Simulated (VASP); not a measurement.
The system is BiB2P.

```
P Bi B
1.0
     1.77232    1.02325    5.84457
    -1.77232    1.02325    5.84457
     0.00000   -2.04650    5.84457
P Bi B
1 1 2
Direct
  0.00284 0.00284 0.00284
  0.49923 0.49923 0.49923
  0.63582 0.63582 0.63582
  0.11211 0.11211 0.11211
```

Base run:

```yaml
Program: VASP 6.6.1
Functional: PBE
Potentials_or_basis: VASP PAW PBE potentials, release 64 (P, Bi_d, B)
Cutoff: 500 eV
k_mesh: 6 × 6 × 6
Occupations: fermi-dirac, width 0.02 eV
Spin: no spin polarisation
```

Its results: band gap on the k mesh 0.01 eV (least direct gap 0.65 eV); pressure 1.2 GPa; largest force 0.099 eV/Å.

The run is repeated on the same cell with these changes: functional from PBE to r2SCAN; cutoff from 500 eV to 550 eV. What comes out?

Band gap on the k mesh 0.10 eV (least direct gap 0.76 eV); pressure -0.2 GPa; largest force 0.021 eV/Å.

Caveats: spin-orbit coupling is left out, which moves the levels of the heavy elements; the smearing spreads over this small gap (at least some runs); the PAW data sets were made with another functional, which shifts forces and pressure a little (at least some runs).

A k mesh can miss the band edges.

Wall times with 4 atoms in the input: PBE single point, 3.3 min; r2SCAN single point, 12 min. They ran on one MPI rank of Intel Xeon (Emerald Rapids). Launch command: `mpirun -np 1 vasp_std > vasp.out`. Each time covers all that its run computed. The hosts were shared with other jobs.
